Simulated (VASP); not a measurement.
A run of VASP 6.6.1 is set up as follows.

File INCAR:

```
SYSTEM = Ag
PREC = Accurate
ENCUT = 600
EDIFF = 1E-6
ISMEAR = -1
SIGMA = 0.05
LREAL = .FALSE.
LASPH = .TRUE.
NELM = 100
ALGO = Fast
ISIF = 3
LWAVE = .FALSE.
LCHARG = .FALSE.
GGA = PS
IBRION = 2
NSW = 60
EDIFFG = -0.01
PSTRESS = 100.0
```

KPOINTS

```
regular mesh
0
G
  10 10 10
  0 0 0
```

The input POSCAR:

```
Ag
1.0
    1.4730471633      0.8504641763      7.2046500000
   -1.4730471633      0.8504641763      7.2046500000
    0.0000000000     -1.7009283525      7.2046500000
Ag
3
Direct
    0.2222810000      0.2222810000      0.2222810000
    0.7777190000      0.7777190000      0.7777190000
    0.0000000000      0.0000000000      0.0000000000
```

Potentials or basis: VASP PAW PBE potentials, release 64 (Ag).

Launch:

```console
$ cat potpaw_PBE.64/Ag/POTCAR > POTCAR
$ mpirun -np 1 vasp_std > vasp.out
```

Problem. What does it give for the relaxed cell?

Solution. a = 7.016 Å, b = 7.016 Å, c = 7.016 Å, α = 23.10°, β = 23.10°, γ = 23.10°.

Problem. Predict the relaxed volume.

Solution. 15.55 Å³/atom.

Final structure:
```cif
data_structure
_symmetry_space_group_name_H-M 'P 1'
_symmetry_Int_Tables_number 1
_cell_length_a 7.0156
_cell_length_b 7.0156
_cell_length_c 7.0156
_cell_angle_alpha 23.102
_cell_angle_beta 23.102
_cell_angle_gamma 23.102
_cell_volume 46.66
loop_
_atom_site_label
_atom_site_type_symbol
_atom_site_fract_x
_atom_site_fract_y
_atom_site_fract_z
_atom_site_occupancy
Ag1 Ag 0.22234 0.22234 0.22234 1
Ag2 Ag 0.77766 0.77766 0.77766 1
Ag3 Ag 0.00000 0.00000 0.00000 1
```

Caveat: the cell is relaxed towards a set pressure, so the run minimises the enthalpy, not the energy; the PAW data sets were made with another functional, which shifts forces and pressure a little.

The PBEsol cell relaxation behind this (3 atoms in its input) took 60 min of wall time on one MPI rank of Intel Xeon Platinum 8259CL (Skylake/Cascade Lake). The host was shared with other jobs, which can slow a run.
